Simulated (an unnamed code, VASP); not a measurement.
As in VASP and in the unnamed code

Contents of INCAR:

```
SYSTEM = As
  ALGO = Normal
  EDIFF = 1E-6
  ENCUT = 520
  GGA = CA
  ISIF = 2
  ISMEAR = -1
  LASPH = .True.
  LCHARG = .False.
  LREAL = .False.
  LWAVE = .False.
  NBANDS = 8
  NELM = 60
  PREC = Accurate
  SIGMA = 0.1
```

Contents of KPOINTS:

```
k-points
0
Gamma
  15 15 15
  0 0 0
```

Contents of POSCAR:

```
As
1.0
    0.0000000000      2.0575063311      2.0575063311
    2.0575063311      0.0000000000      2.0575063311
    2.0575063311      2.0575063311      0.0000000000
As
1
Direct
    0.0000000000      0.0000000000      0.0000000000
```

Input for the unnamed code:

```yaml
crystal:
  lattice:
    - [0.0, 2.0575063311, 2.0575063311]
    - [2.0575063311, 0.0, 2.0575063311]
    - [2.0575063311, 2.0575063311, 0.0]
  atoms:
    - { symbol: As, position: [0.0, 0.0, 0.0] }
hamiltonian:
  xc: lda
  pseudopotentials:
    kind: paw
    paw:
      As: "pseudopotentials/As.paw"
basis:
  ecutwfc: 420
  fft_grid_basis: typed
kpoints:
  mp_grid: { grid: [15, 15, 15], shift: [0, 0, 0] }
magnetization:
  spin_polarized: false
scf:
  occupations: { method: fermi_dirac, width: 0.1 }
  lower_state_search: "off"
output:
  stress: true
  write_density: true
  write_potential: true
  elf: true
  volumetric_format: npy
```

Alike in both runs: task single point; functional LDA; k mesh 15 × 15 × 15; occupations fermi-dirac, width 0.1 eV; no spin polarisation.

|  | VASP | unnamed code |
| --- | --- | --- |
| version | VASP 6.6.1 | unnamed code |
| potentials or method | VASP PAW LDA potentials, release 64 (As), cutoff 520 eV | plane waves (420 eV) with PAW, scalar-relativistic |
| valence electrons in the cell | 5 | 15 |

```tsv
	VASP	unnamed code	unnamed code less VASP
pressure (GPa)	4.6	4.2	-0.36
```

LDA's correlation is that of Perdew and Zunger in VASP and of Perdew and Wang (1992) in the unnamed code. VASP's potentials hold 5 valence electrons a cell and the unnamed code's 15, so a difference there can come from the potentials and not from the codes.

Run times:

- unnamed code: 1.2 s of wall time on 2 threads of an Arm Neoverse V1.

Each time is that of a single run on a host shared with other jobs, which can slow it. A run may also have computed things that aren't shown. The unnamed code was a development build.
